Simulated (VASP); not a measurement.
Crystal: Cd4SeS3.

```
Cd Se S
1.0
     4.15000    0.00000    0.00000
    -2.07500    3.59401    0.00000
     0.00000    0.00000   13.54000
Cd Se S
4 1 3
Direct
  0.33333 0.66667 0.43750
  0.00000 0.00000 0.68750
  0.00000 0.00000 0.18750
  0.33333 0.66667 0.93750
  0.00000 0.00000 0.00000
  0.33333 0.66667 0.25000
  0.00000 0.00000 0.50000
  0.33333 0.66667 0.75000
```

```yaml
Program: VASP 6.6.1
Task: relaxation of cell and atoms
Functional: PBE
Potentials_or_basis: VASP PAW PBE potentials, release 64 (Cd, Se, S)
Cutoff: 500 eV
k_mesh: 3 × 3 × 1
Occupations: gaussian, width 0.15 eV
Spin: no spin polarisation
```

At the start: pressure 4.8 GPa; volume 25.24 Å³/atom.

Q: Where does the relaxation end?

A: Over 8 steps the energy falls by 36.6 meV/atom and the volume is 27.19 Å³/atom (+7.7 %); space group P3m1 (No. 156, to 0.1 Å) before and after.

Step by step:
```
step  energy change (eV)  largest force (eV/Å)  pressure (GPa)  volume (Å³)
   1              0.0000                0.6844            4.75       201.95
   2             -0.2284                0.2941           -1.41       224.65
   3             -0.2516                0.3681           -0.16       218.89
   4             -0.2648                0.2719           -0.10       218.51
   5             -0.2799                0.3351            0.12       217.47
   6             -0.2889                0.1291           -0.04       217.95
   7             -0.2899                0.1122           -0.10       218.18
   8             -0.2929                0.0743            0.05       217.52
```

Final structure:
```xyz
8
Lattice="4.2705 0.0000 0.0000 -2.1353 3.6984 0.0000 0.0000 0.0000 13.7722" Properties=species:S:1:pos:R:3 pbc="T T T"
Cd    0.0000    2.4656    6.0522
Cd    0.0000    0.0000    9.4545
Cd    0.0000    0.0000    2.6982
Cd    0.0000    2.4656   12.8088
Se    0.0000    0.0000    0.0220
S     0.0000    2.4656    3.4859
S    -2.1353    3.6984    6.8775
S     0.0000    2.4656   10.2466
```

Caveat: the k points lie up to 0.57 Å⁻¹ apart in the final cell; the relaxation stopped at a loose force limit of 0.08 eV/Å, so its end isn't a converged minimum.

Run time: the PBE cell relaxation behind this (8 atoms in its input) took 2.4 min on one MPI rank of Intel Xeon 8481C. Launch command: `mpirun -np 1 vasp_std > vasp.out`. The host was shared with other jobs, which can slow a run.
